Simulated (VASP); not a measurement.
# Al (P-3m1) in VASP: single point with PBEsol

Aim: the single point of Al with PBEsol.

Everything below comes from runs of VASP 6.6.1. Logs are shortened: lines on timing, memory, paths and dates and some standing lists are left out, and cuts for length are marked.

## (1) The cell of the first run

The structure is trigonal, space group P-3m1 (No. 164). Conventional cell: a = 4.160 Å, b = 4.160 Å, c = 6.615 Å, α = 90.00°, β = 90.00°, γ = 120.00°. Al (site symmetry 3m) has 3 Al at 3.05 Å within 4.0 Å.

## (2) Single point, PBEsol

Contents of INCAR:

```
PREC = Accurate
ENCUT = 500
EDIFF = 1E-6
ISMEAR = 1
SIGMA = 0.15
LREAL = False
LASPH = True
NELM = 120
ALGO = Normal
ISIF = 2
LWAVE = False
LCHARG = True
GGA = PS
LELF = True
LVHAR = True
NBANDS = 10
GGA_COMPAT = False
```

Contents of KPOINTS:

```
regular mesh
0
Gamma
  7 7 4
```

Contents of POSCAR:

```
Al
1.0
    4.1600000000      0.0000000000      0.0000000000
   -2.0800000000      3.6026660000      0.0000000000
    0.0000000000      0.0000000000      6.6150000000
Al
2
Direct
    0.3333333333      0.6666666667      0.6415000000
    0.6666666667      0.3333333333      0.3585000000
```

Potentials or basis: VASP PAW PBE potentials, release 64 (Al).

Launch:

```
cat potpaw_PBE.64/Al/POTCAR > POTCAR
mpirun -np 1 vasp_std > vasp.out
```

OUTCAR:

```text
PREC = Accurate
   ENCUT = 500
   EDIFF = 1E-6
   ISMEAR = 1
   LREAL = False
   LASPH = True
   NELM = 120
   ISIF = 2
   GGA = PS

 ion  position               nearest neighbor table
   1  0.333  0.667  0.642-   2 3.05   2 3.05   2 3.05
   2  0.667  0.333  0.358-   1 3.05   1 3.05   1 3.05

  LATTYP: Found a hexagonal cell.
 ALAT       =     4.1600000000
 C/A-ratio  =     1.5901442308

  Lattice vectors:

 A1 = (   4.1600000000,   0.0000000000,   0.0000000000)
 A2 = (  -2.0800000000,   3.6026660000,   0.0000000000)
 A3 = (   0.0000000000,   0.0000000000,   6.6150000000)

Analysis of symmetry for initial positions (statically):
=====================================================================
 Subroutine PRICEL returns:
 Original cell was already a primitive cell.

 Routine SETGRP: Setting up the symmetry group for a
 hexagonal supercell.

 Subroutine GETGRP returns: Found 12 space group operations
 (whereof 12 operations were pure point group operations)
 out of a pool of 24 trial point group operations.

The static configuration has the point symmetry D_3d.

Analysis of symmetry for dynamics (positions and initial velocities):
=====================================================================
 Subroutine PRICEL returns:
 Original cell was already a primitive cell.

 Routine SETGRP: Setting up the symmetry group for a
 hexagonal supercell.

 Subroutine GETGRP returns: Found 12 space group operations
 (whereof 12 operations were pure point group operations)
 out of a pool of 24 trial point group operations.

The dynamic configuration has the point symmetry D_3d.

 Subroutine INISYM returns: Found 12 space group operations
 (whereof 12 operations are pure point group operations),
 and found     1 'primitive' translations

----------------------------------------------------------------------------------------

                                     Primitive cell

  volume of cell :      99.1396

  direct lattice vectors                    reciprocal lattice vectors
     4.160000000  0.000000000  0.000000000     0.240384615  0.138786110  0.000000000
    -2.080000000  3.602666000  0.000000000     0.000000000  0.277572220  0.000000000
     0.000000000  0.000000000  6.615000000     0.000000000  0.000000000  0.151171580

  length of vectors
     4.160000000  4.160000277  6.615000000     0.277572239  0.277572220  0.151171580

  position of ions in fractional coordinates (direct lattice)
     0.333333333  0.666666667  0.641500000
     0.666666667  0.333333333  0.358500000

  ion indices of the primitive-cell ions
   primitive index   ion index
                 1           1
                 2           2

----------------------------------------------------------------------------------------

 KPOINTS: regular mesh

Automatic generation of k-mesh.
 Grid dimensions read from file:
 generate k-points for:    7    7    4

 Generating k-lattice:

  Cartesian coordinates                     Fractional coordinates (reciprocal lattice)
     0.034340659  0.019826587  0.000000000     0.142857143  0.000000000  0.000000000
     0.000000000  0.039653174  0.000000000     0.000000000  0.142857143  0.000000000
     0.000000000  0.000000000  0.037792895     0.000000000  0.000000000  0.250000000

  Length of vectors
     0.039653177  0.039653174  0.037792895

  Shift w.r.t. Gamma in fractional coordinates (k-lattice)
     0.000000000  0.000000000  0.000000000

 Subroutine IBZKPT returns following result:
 ===========================================

 Found     28 irreducible k-points:

 Following reciprocal coordinates:
            Coordinates               Weight
  0.000000  0.000000  0.000000      1.000000
  0.142857  0.000000  0.000000      6.000000
  0.285714  0.000000  0.000000      6.000000
  0.428571 -0.000000  0.000000      6.000000
  0.142857  0.142857  0.000000      6.000000
  0.285714  0.142857  0.000000     12.000000
[... 16 lines left out ...]
  0.285714  0.000000  0.500000      6.000000
  0.428571 -0.000000  0.500000      6.000000
 [... further k-points ...]
   k-points           NKPTS =     28   k-points in BZ     NKDIM =     28   number of bands    NBANDS=     10
   number of dos      NEDOS =    301   number of ions     NIONS =      2
   total plane-waves  NPLWV =  43200
   dimension x,y,z NGX =    30 NGY =   30 NGZ =   48
   dimension x,y,z NGXF=    60 NGYF=   60 NGZF=   96
   ions per type =               2
   NGX,Y,Z   is equivalent  to a cutoff of  11.99, 11.99, 12.06 a.u.
   NGXF,Y,Z  is equivalent  to a cutoff of  23.98, 23.98, 24.13 a.u.
 SYSTEM =  unknown system
   PREC   = accura    normal or accurate (medium, high low for compatibility)
   ISTART =      0    job   : 0-new  1-cont  2-samecut
   ICHARG =      2    charge: 1-file 2-atom 10-const
   ISPIN  =      1    spin polarized calculation?
   LNONCOLLINEAR =      F non collinear calculations
   LSORBIT =      F    spin-orbit coupling
   LASPH  =      T    aspherical Exc in radial PAW
   ENCUT  =  500.0 eV  36.75 Ry    6.06 a.u.   7.58  7.58 12.06*2*pi/ulx,y,z
   NELM   =    120;   NELMIN=  2; NELMDL= -5     # of ELM steps
   EDIFF  = 0.1E-05   stopping-criterion for ELM
   LREAL  =      F    real-space projection
   EDIFFG = 0.1E-04   stopping-criterion for IOM
   NSW    =      0    number of steps for IOM
   IBRION =     -1    ionic relax: 0-MD 1-quasi-New 2-CG
   NFREE  =      0    steps in history (QN), initial steepest desc. (CG)
   ISIF   =      2    stress and relaxation
   ISYM   =      2    0-nonsym 1-usesym 2-fastsym
   POTIM  = 0.5000    time-step for ionic-motion
   TEBEG  =    0.0;   TEEND  =   0.0 temperature during run
   PSTRESS=    0.0 pullay stress
   NELECT =       6.0000    total number of electrons
   NUPDOWN=      -1.0000    fix difference up-down
   EMIN   =  10.00;   EMAX   =-10.00  energy-range for DOS
   EFERMI =   0.00;   METHOD = LEGACY
   ISMEAR =     1;   SIGMA  =   0.15  broadening in eV -4-tet -1-fermi 0-gaus
   EFERMI_NEDOS =   21; number of points for ismear=-14 and -15
   IALGO  =     38    algorithm
   IMIX   =      4    mixing-type and parameters
     AMIX     =   0.40;   BMIX     =  1.00
     AMIX_MAG =   1.60;   BMIX_MAG =  1.00
  volume/ion in A,a.u.               =      49.57       334.51
  Fermi-wavevector in a.u.,A,eV,Ry     =   0.642751  1.214624  5.620962  0.413129
  Thomas-Fermi vector in A             =   1.709524
   LORBIT       =      0    0 simple, 1 ext, 2 COOP (PROOUT), +10 PAW based schemes
   GGA     = PS    functional components
   LHFCALC =     F    Hartree Fock is set to
   AEXX    =    0.0000 exact exchange contribution
   IVDW    =     0    specifies the selected vdW correction
   LEPSILON=     F    determine dielectric tensor
   LRPA    =     F    only Hartree local field effects (RPA)
 non-spin polarized calculation
 Methfessel and Paxton  Order N= 1 SIGMA  =   0.15
  energy-cutoff  :      500.00
  volume of cell :       99.14
 maximum number of plane-waves:      2544
   NGX = 15   NGY = 15   NGZ = 25

 number of electron       6.0000000 magnetization

 Free energy of the ion-electron system (eV)
  ---------------------------------------------------
  ext. energy  EPLUGINS =         0.00000000
  ---------------------------------------------------
  free energy    TOTEN  =        -4.94978157 eV

  energy without entropy =       -4.94812979  energy(sigma->0) =       -4.94923098

 E-fermi :   0.3941     XC(G=0):  -6.3880

 val. band max:        0.3913058726   @ k =   0.1429   0.1429   0.0000
 cond. band min:       0.4625715726   @ k =   0.4286   0.1429   0.5000
 fundamental gap:      0.0712657000
 Fermi energy:         0.3941212478

 k-point     1 :       0.0000    0.0000    0.0000
  band No.  band energies     occupation
      1      -6.3993      2.00000
      2      -2.4416      2.00000
      3       0.0772      2.01092
      4       3.0845     -0.00000
      5       3.0845     -0.00000
      6       4.9498      0.00000
      7       4.9498      0.00000
      8       5.1066      0.00000
      9       7.5084      0.00000
     10       7.9058      0.00000

 k-point     2 :       0.1429    0.0000    0.0000
  band No.  band energies     occupation
      1      -6.1851      2.00000
      2      -2.2819      2.00000
      3       0.2707      1.99133
      4       1.5461     -0.00000
      5       2.5768     -0.00000
      6       4.1968      0.00000
      7       5.3973      0.00000
      8       5.9295      0.00000
      9       6.9398      0.00000
     10       7.2988      0.00000

 k-point     3 :       0.2857    0.0000    0.0000
  band No.  band energies     occupation
      1      -5.5559      2.00000
      2      -2.0216      2.00000
      3      -0.2347      2.00000
      4       0.7925     -0.00112
      5       1.9055     -0.00000
      6       3.0042     -0.00000
      7       4.5363      0.00000
      8       5.4817      0.00000
      9       5.6748      0.00000
     10       8.0114      0.00000

 k-point     4 :       0.4286   -0.0000    0.0000
  band No.  band energies     occupation
      1      -4.6136      2.00000
      2      -2.8314      2.00000
      3      -0.3242      2.00000
      4       0.9994     -0.00000
      5       1.5321     -0.00000
      6       2.4534     -0.00000
      7       3.4576      0.00000
      8       4.4278      0.00000
      9       5.2921      0.00000
     10       7.6615      0.00000
[... 222 lines left out ...]
 k-point    22 :       0.1429    0.0000    0.5000
  band No.  band energies     occupation
      1      -6.1127      2.00000
      2      -2.8536      2.00000
      3       1.5338     -0.00000
      4       1.9179     -0.00000
      5       2.6202     -0.00000
      6       4.1230      0.00000
      7       4.5163      0.00000
      8       5.2868      0.00000
      9       5.9182      0.00000
     10       7.1267      0.00000

 k-point    23 :       0.2857    0.0000    0.5000
  band No.  band energies     occupation
      1      -5.4855      2.00000
      2      -2.4258      2.00000
      3      -0.3815      2.00000
      4       1.7903     -0.00000
      5       1.9541     -0.00000
      6       3.2882     -0.00000
      7       4.4967      0.00000
      8       5.1725      0.00000
      9       5.2521      0.00000
     10       6.7976      0.00000

 k-point    24 :       0.4286   -0.0000    0.5000
  band No.  band energies     occupation
      1      -4.5493      2.00000
      2      -2.8186      2.00000
      3      -0.8157      2.00000
      4       0.7044     -0.01274
      5       1.5825     -0.00000
      6       3.4083      0.00000
      7       3.9099      0.00000
      8       4.9208      0.00000
      9       5.9954      0.00000
     10       6.3883      0.00000

 [... further k-points ...]

------------------------ aborting loop because EDIFF is reached ----------------------------------------

  FORCE on cell =-STRESS in cart. coord.  units (eV):
  Direction    XX          YY          ZZ          XY          YZ          ZX
  --------------------------------------------------------------------------------------
  -------------------------------------------------------------------------------------
  Total       -3.4175732     -3.4175738     -2.1695973      0.0000000      0.0000000      0.0000000
  in kB      -55.2307863    -55.2307961    -35.0624725      0.0000000      0.0000000      0.0000000
  external PRESSURE =     -48.5080183 kB  Pullay stress =       0.0000000 kB

 VOLUME and BASIS-vectors are now :
 -----------------------------------------------------------------------------
  energy-cutoff  :      500.00
  volume of cell :       99.14
      direct lattice vectors                 reciprocal lattice vectors
     4.160000000  0.000000000  0.000000000     0.240384615  0.138786110  0.000000000
    -2.080000000  3.602666000  0.000000000     0.000000000  0.277572220  0.000000000
     0.000000000  0.000000000  6.615000000     0.000000000  0.000000000  0.151171580

 POSITION                                       TOTAL-FORCE (eV/Angst)
 -----------------------------------------------------------------------------------
     -0.00000      2.40178      4.24352        -0.000000     -0.000000     -0.759986
      2.08000      1.20089      2.37148         0.000000      0.000000      0.759986
 -----------------------------------------------------------------------------------
    total drift:                               -0.000000      0.000000      0.000000

  FREE ENERGIE OF THE ION-ELECTRON SYSTEM (eV)
  ---------------------------------------------------
  free  energy   TOTEN  =        -4.9497815749 eV

  energy  without entropy=       -4.9481297855  energy(sigma->0) =       -4.94923098
```

Wall time 18 s (1 thread of Intel Xeon 8481C, shared host); peak memory 0.19 GiB.

What came out:

| Property | Result |
| --- | --- |
| Free energy | -4.9498 eV |
| Pressure | -4.9 GPa |
| Largest force | 0.760 eV/Å |
| Band gap on the k mesh | zero (bands 3 and 4 overlap by 1.98 eV) |

Forces in eV/Å, atoms in the order of the input:
```
Al   0.000  0.000 -0.760
Al   0.000  0.000  0.760
```

Caveat: the cell stands under tension; the PAW data sets were made with another functional, which shifts forces and pressure a little.

The gap in the log of VASP goes by the Fermi energy; the results here count the filled bands.